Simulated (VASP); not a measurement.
# Au16Cl in VASP: single point with PBE

Aim: the single point of Au16Cl with PBE.

All numbers are computed with VASP 6.6.1; they aren't measurements. Logs are shortened: lines on timing, memory, paths and dates and some standing lists are left out, and cuts for length are marked.

## (1) The cell of the first run

The cell holds a slab with vacuum, 17 atoms: a = 8.160 Å, b = 5.770 Å, c = 16.327 Å, α = 90.00°, β = 90.00°, γ = 90.00°.

## (2) Single point, PBE

Contents of INCAR:

```
SYSTEM = Au16Cl
PREC = Accurate
ENCUT = 520
EDIFF = 1E-7
ISMEAR = 0
SIGMA = 0.05
LREAL = Auto
LASPH = .True.
NELM = 100
ALGO = Normal
ISIF = 2
LWAVE = .False.
LCHARG = .True.
GGA = PE
LELF = .True.
LVHAR = .True.
NBANDS = 106
```

Contents of KPOINTS:

```
regular mesh
0
Gamma
  2 3 1
  0 0 0
```

Contents of POSCAR:

```
Au16Cl
1.0
    8.1600000000      0.0000000000      0.0000000000
    0.0000000000      5.7699910000      0.0000000000
    0.0000000000      0.0000000000     16.3274940000
Au Cl
16 1
Direct
    0.2500000000      0.2500000433      0.0612463860
    0.7500000000      0.2500000433      0.0612463860
    0.2500000000      0.7499999567      0.0612463860
    0.7500000000      0.7499999567      0.0612463860
   -0.0004594363     -0.0000258233      0.1390096361
    0.5011794118      0.0000071057      0.1395067731
   -0.0004577206      0.5000040728      0.1390337672
    0.5011611520      0.4999576256      0.1395449908
   -0.0570509804      0.2499416377      0.2910506046
    0.5609665441      0.2499456238      0.2914550757
   -0.0492169118      0.7499819324      0.2901414020
    0.5508439951      0.7499937175      0.2905667581
   -0.2499773284      0.0086603255      0.4044462671
    0.2506177696      0.0032289478      0.2659518356
   -0.2499838235      0.4912546657      0.4044470021
    0.2506110294      0.4967226119      0.2661061765
   -0.2344327206      0.7499827989      0.5237427128
```

Potentials or basis: VASP PAW PBE potentials, release 64 (Au, Cl).

Launch:

```
$ cat potpaw_PBE.64/Au/POTCAR potpaw_PBE.64/Cl/POTCAR > POTCAR
$ mpirun -np 1 vasp_std > vasp.out
```

OUTCAR:

```text
SYSTEM = Au16Cl
   PREC = Accurate
   ENCUT = 520
   EDIFF = 1E-7
   ISMEAR = 0
   LREAL = Auto
   LASPH = .True.
   NELM = 100
   ISIF = 2
   GGA = PE

 ion  position               nearest neighbor table
   1  0.250  0.250  0.061-   5 2.81   7 2.81   6 2.81   8 2.81   3 2.88   3 2.88
   2  0.750  0.250  0.061-   6 2.80   8 2.80   5 2.80   7 2.80   4 2.88   4 2.88
   3  0.250  0.750  0.061-   5 2.81   7 2.81   6 2.81   8 2.81   1 2.88   1 2.88
   4  0.750  0.750  0.061-   6 2.80   5 2.80   8 2.80   7 2.80   2 2.88   2 2.88
   5  1.000  1.000  0.139-   4 2.80   2 2.80   3 2.81   1 2.81   7 2.88   7 2.89  11 2.89   9 2.91
                            14 2.91
   6  0.501  0.000  0.140-   2 2.80   4 2.80   1 2.81   3 2.81   8 2.88   8 2.89  12 2.89  14 2.91
                            10 2.91
   7  1.000  0.500  0.139-   4 2.80   2 2.80   3 2.81   1 2.81   5 2.88   5 2.89  11 2.89   9 2.91
                            16 2.92
   8  0.501  0.500  0.140-   2 2.80   4 2.80   1 2.81   3 2.81   6 2.88   6 2.89  12 2.89  16 2.91
                            10 2.91
   9  0.943  0.250  0.291-  13 2.80  15 2.80  11 2.89  11 2.89   7 2.91   5 2.91  16 2.91  14 2.92
                            10 3.12
  10  0.561  0.250  0.291-  13 2.78  15 2.78  12 2.89  12 2.89   8 2.91   6 2.91  16 2.93  14 2.93
                             9 3.12
  11  0.951  0.750  0.290-  16 2.88  14 2.88   7 2.89   9 2.89   5 2.89   9 2.89  13 2.90  15 2.90
                            12 3.26
  12  0.551  0.750  0.291-  16 2.88  14 2.88   8 2.89  13 2.89  15 2.89   6 2.89  10 2.89  10 2.89
                            11 3.26
  13  0.750  0.009  0.404-  17 2.46  10 2.78  15 2.78   9 2.80  12 2.89  11 2.90  15 2.99
  14  0.251  0.003  0.266-  16 2.85  11 2.88  12 2.88   6 2.91   5 2.91   9 2.92  16 2.92  10 2.93

  15  0.750  0.491  0.404-  17 2.46  10 2.78  13 2.78   9 2.80  12 2.89  11 2.90  13 2.99
  16  0.251  0.497  0.266-  14 2.85  11 2.88  12 2.88   8 2.91   9 2.91   7 2.92  14 2.92  10 2.93

  17  0.766  0.750  0.524-  13 2.46  15 2.46

  LATTYP: Found a simple orthorhombic cell.
 ALAT       =     5.7699910000
 B/A-ratio  =     1.4142136444
 C/A-ratio  =     2.8297260776

  Lattice vectors:

 A1 = (   0.0000000000,  -5.7699910000,   0.0000000000)
 A2 = (   8.1600000000,   0.0000000000,   0.0000000000)
 A3 = (   0.0000000000,   0.0000000000,  16.3274940000)

Analysis of symmetry for initial positions (statically):
=====================================================================
 Subroutine PRICEL returns:
 Original cell was already a primitive cell.

 Routine SETGRP: Setting up the symmetry group for a
 simple orthorhombic supercell.

 Subroutine GETGRP returns: Found  1 space group operations
[... 135 lines left out ...]
   TEBEG  =    0.0;   TEEND  =   0.0 temperature during run
   PSTRESS=    0.0 pullay stress
   NELECT =     183.0000    total number of electrons
   NUPDOWN=      -1.0000    fix difference up-down
   EMIN   =  10.00;   EMAX   =-10.00  energy-range for DOS
   EFERMI =   0.00;   METHOD = LEGACY
   ISMEAR =     0;   SIGMA  =   0.05  broadening in eV -4-tet -1-fermi 0-gaus
   EFERMI_NEDOS =   21; number of points for ismear=-14 and -15
   IALGO  =     38    algorithm
   IMIX   =      4    mixing-type and parameters
     AMIX     =   0.40;   BMIX     =  1.00
     AMIX_MAG =   1.60;   BMIX_MAG =  1.00
  volume/ion in A,a.u.               =      45.22       305.16
  Fermi-wavevector in a.u.,A,eV,Ry     =   1.014605  1.917325 14.006149  1.029423
  Thomas-Fermi vector in A             =   2.147842
   LORBIT       =      0    0 simple, 1 ext, 2 COOP (PROOUT), +10 PAW based schemes
   GGA     = PE    functional components
   LHFCALC =     F    Hartree Fock is set to
   AEXX    =    0.0000 exact exchange contribution
   IVDW    =     0    specifies the selected vdW correction
   LEPSILON=     F    determine dielectric tensor
   LRPA    =     F    only Hartree local field effects (RPA)
 non-spin polarized calculation
 Gauss-broadening in eV      SIGMA  =   0.05
  energy-cutoff  :      520.00
  volume of cell :      768.75
 maximum number of plane-waves:     20751
 NGX is ok and might be reduce to    64

 number of electron     183.0000006 magnetization

 Free energy of the ion-electron system (eV)
  ---------------------------------------------------
  ext. energy  EPLUGINS =         0.00000000
  ---------------------------------------------------
  free energy    TOTEN  =       -49.77331020 eV

  energy without entropy =      -49.75358733  energy(sigma->0) =      -49.76344877

 E-fermi :   0.0335     XC(G=0):  -6.0494

 val. band max:        0.0308115641   @ k =   0.0000   0.3333   0.0000
 cond. band min:       0.0680248062   @ k =   0.0000   0.3333   0.0000
 fundamental gap:      0.0372132421
 Fermi energy:         0.0334611550

 k-point     1 :       0.0000    0.0000    0.0000
  band No.  band energies     occupation
      1     -15.1916      2.00000
      2      -7.8232      2.00000
      3      -6.7582      2.00000
      4      -6.4991      2.00000
      5      -6.2187      2.00000
      6      -6.0042      2.00000
[... 413 lines left out ...]
    102       3.7513      0.00000
    103       4.1146      0.00000
 [bands above 103 left out]

------------------------ aborting loop because EDIFF is reached ----------------------------------------

  FORCE on cell =-STRESS in cart. coord.  units (eV):
  Direction    XX          YY          ZZ          XY          YZ          ZX
  --------------------------------------------------------------------------------------
  -------------------------------------------------------------------------------------
  Total       -3.6530864    -14.7498876     -0.4780759     -0.0002612      0.0014187     -0.0181984
  in kB       -7.6135236    -30.7407505     -0.9963745     -0.0005443      0.0029568     -0.0379279
  external PRESSURE =     -13.1168829 kB  Pullay stress =       0.0000000 kB

 VOLUME and BASIS-vectors are now :
 -----------------------------------------------------------------------------
  energy-cutoff  :      520.00
  volume of cell :      768.75
      direct lattice vectors                 reciprocal lattice vectors
     8.160000000  0.000000000  0.000000000     0.122549020  0.000000000  0.000000000
     0.000000000  5.769991000  0.000000000     0.000000000  0.173310496  0.000000000
     0.000000000  0.000000000 16.327494000     0.000000000  0.000000000  0.061246386

 POSITION                                       TOTAL-FORCE (eV/Angst)
 -----------------------------------------------------------------------------------
      2.04000      1.44250      1.00000         0.012863      0.000607     -0.062235
      6.12000      1.44250      1.00000        -0.007048      0.000509      0.096735
      2.04000      4.32749      1.00000         0.023815     -0.001011     -0.090959
      6.12000      4.32749      1.00000        -0.011578     -0.000916      0.089947
      8.15625      5.76984      2.26968        -0.006265     -0.004129      0.005083
      4.08962      0.00004      2.27780        -0.005825     -0.001033      0.009992
[... 9 lines left out ...]
      2.04499      2.86609      4.34485         0.016270      0.000312     -0.020691
      6.24703      4.32739      8.55141        -0.007502     -0.000431     -0.017911
 -----------------------------------------------------------------------------------
    total drift:                                0.003949      0.000461      0.007717

  FREE ENERGIE OF THE ION-ELECTRON SYSTEM (eV)
  ---------------------------------------------------
  free  energy   TOTEN  =       -49.7733102032 eV

  energy  without entropy=      -49.7535873343  energy(sigma->0) =      -49.76344877
```

OSZICAR:

```text
N       E                     dE             d eps       ncg     rms          rms(c)
DAV:   1     0.123689674518E+04    0.12369E+04   -0.81033E+04   848   0.147E+03
DAV:   2     0.349225757424E+02   -0.12020E+04   -0.11266E+04   982   0.293E+02
DAV:   3    -0.513172686648E+02   -0.86240E+02   -0.82980E+02   992   0.685E+01
[... 16 lines left out ...]
DAV:  20    -0.497733001917E+02   -0.15719E-04   -0.19322E-06   888   0.204E-03    0.481E-04
DAV:  21    -0.497733057737E+02   -0.55820E-05   -0.54840E-07   792   0.103E-03    0.355E-04
DAV:  22    -0.497733093957E+02   -0.36220E-05   -0.46655E-07   686   0.766E-04    0.335E-04
DAV:  23    -0.497733101303E+02   -0.73462E-06   -0.14021E-07   608   0.459E-04    0.237E-04
DAV:  24    -0.497733102032E+02   -0.72887E-07   -0.95055E-09   552   0.176E-04
   1 F= -.49773310E+02 E0= -.49763449E+02  d E =-.197229E-01
```

Run time: 15 min. Hardware: 1 thread of Intel Xeon 8481C, shared host; peak memory 0.84 GiB.

Results:

- Free energy: -49.7733 eV
- Largest force: 0.097 eV/Å
- Band gap on the k mesh: zero (an odd number of electrons rules out a gap without spin polarisation)

Forces in eV/Å, atoms in the order of the input:
```
Au   0.013  0.001 -0.062
Au  -0.007  0.001  0.097
Au   0.024 -0.001 -0.091
Au  -0.012 -0.001  0.090
Au  -0.006 -0.004  0.005
Au  -0.006 -0.001  0.010
Au  -0.004  0.004  0.005
Au  -0.007  0.001  0.010
Au  -0.016  0.001  0.014
Au  -0.013  0.001 -0.022
Au  -0.004 -0.001 -0.003
Au  -0.008 -0.001 -0.015
Au   0.011 -0.015  0.008
Au   0.016  0.000 -0.015
Au   0.011  0.015  0.008
Au   0.016  0.000 -0.021
Cl  -0.008  0.000 -0.018
```

Caveat: the k points lie up to 0.38 Å⁻¹ apart, too coarse for converged energies and pressures of a metal; there is no dipole correction, which matters where the two faces differ; spin-orbit coupling is left out, which moves the levels of the heavy elements.

The gap in the log of VASP goes by the Fermi energy; the results here count the filled bands.